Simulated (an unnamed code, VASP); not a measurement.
## PbSeS: VASP beside the unnamed code

File POSCAR:

```
PbSeS
1.0
    3.8024350133      0.0000000000      0.0000000000
   -1.9012175066      3.2930053177      0.0000000000
    0.0000000000      0.0000000000     30.6034323592
Pb S Se
1 1 1
Direct
    0.3333333333      0.6666666667      0.2963727763
    0.6666666667      0.3333333333      0.3494938654
    0.6666666667      0.3333333333      0.2363873383
```

The input INCAR.step1:

```
SYSTEM = PbSeS
  ALGO = Normal
  DIPOL = 0.5 0.5 0.294
  EDIFF = 1E-4
  ENCUT = 520
  GGA = PE
  IDIPOL = 3
  ISMEAR = -1
  LASPH = .True.
  LCHARG = .False.
  LDIPOL = .True.
  LREAL = .False.
  LWAVE = .True.
  NBANDS = 20
  NELM = 80
  PREC = Accurate
  SIGMA = 0.02
```

File INCAR.step2:

```
SYSTEM = PbSeS
  ALGO = Normal
  DIPOL = 0.5 0.5 0.294
  EDIFF = 1E-6
  ENCUT = 520
  IDIPOL = 3
  ISIF = 2
  ISMEAR = -1
  ISTART = 1
  LASPH = .True.
  LCHARG = .True.
  LDIPOL = .True.
  LELF = .True.
  LMIXTAU = .True.
  LREAL = .False.
  LVACPOTAV = .True.
  LVHAR = .True.
  LWAVE = .False.
  METAGGA = R2SCAN
  NBANDS = 20
  NELM = 80
  PREC = Accurate
  SIGMA = 0.02
```

Contents of KPOINTS:

```
k-points
0
Gamma
  12 12 1
  0 0 0
```

Input for the unnamed code:

```yaml
crystal:
  lattice:
    - [3.8024350133, 0.0, 0.0]
    - [-1.9012175066, 3.2930053177, 0.0]
    - [0.0, 0.0, 30.6034323592]
  atoms:
    - { symbol: Pb, position: [0.3333333333, 0.6666666667, 0.2963727763] }
    - { symbol: S, position: [0.6666666667, 0.3333333333, 0.3494938654] }
    - { symbol: Se, position: [0.6666666667, 0.3333333333, 0.2363873383] }
  periodic: [true, true, false]
kpoints:
  mp_grid: { grid: [12, 12, 1] }
  band_path:
    path: [[0.0, 0.0, 0.0], [0.5, 0.0, 0.0], [0.3333333333, 0.3333333333, 0.0]]
    npoints: 1
hamiltonian:
  xc: r2scan
scf:
  occupations: { method: fermi_dirac, width: 0.02 }
  n_extra_bands: 4
output:
  forces: true
  stress: true
  eigenvalues: true
```

Alike in both runs: task single point; functional r2SCAN; k mesh 12 × 12 × 1; occupations fermi-dirac, width 0.02 eV; no spin polarisation.

|  | VASP | unnamed code |
| --- | --- | --- |
| version | VASP 6.6.1 | unnamed code |
| potentials or method | VASP PAW PBE potentials, release 64 (Pb_d, S, Se) | plane waves, PAW |
| plane-wave cutoff (eV) | 520 | 500 |
| valence electrons in the cell | 26 | 36 |

|  | VASP | unnamed code | unnamed code less VASP |
| --- | --- | --- | --- |
| rms of the force components (eV/Å) | 0.009 | 0.001 | -0.0074 |

VASP's potentials were made for PBE, not for r2SCAN. Atom by atom the forces differ by 0.010 eV/Å (rms over components). VASP's potentials hold 26 valence electrons a cell and the unnamed code's 36, so a difference there can come from the potentials and not from the codes.

Neither program's run includes spin-orbit coupling.

Run times:

|  | VASP | unnamed code |
| --- | --- | --- |
| wall time | not given | 21 s |
| run on | 1 core | 4 threads |
| processor | Intel Xeon Platinum 8488C (Sapphire Rapids) | AMD EPYC 7R43 (Zen 3) |
| launch command | `mpirun -np 1 vasp_std > vasp.out` | `dft run input.yaml --threads 4 --pin off --max-ram 5529MiB --backend cpu --events-out ev --progress --plain --runs-dir out` |

Each time is that of a single run on a shared host, so it is rough. A run may also have computed things that aren't shown. The unnamed code was a development build.
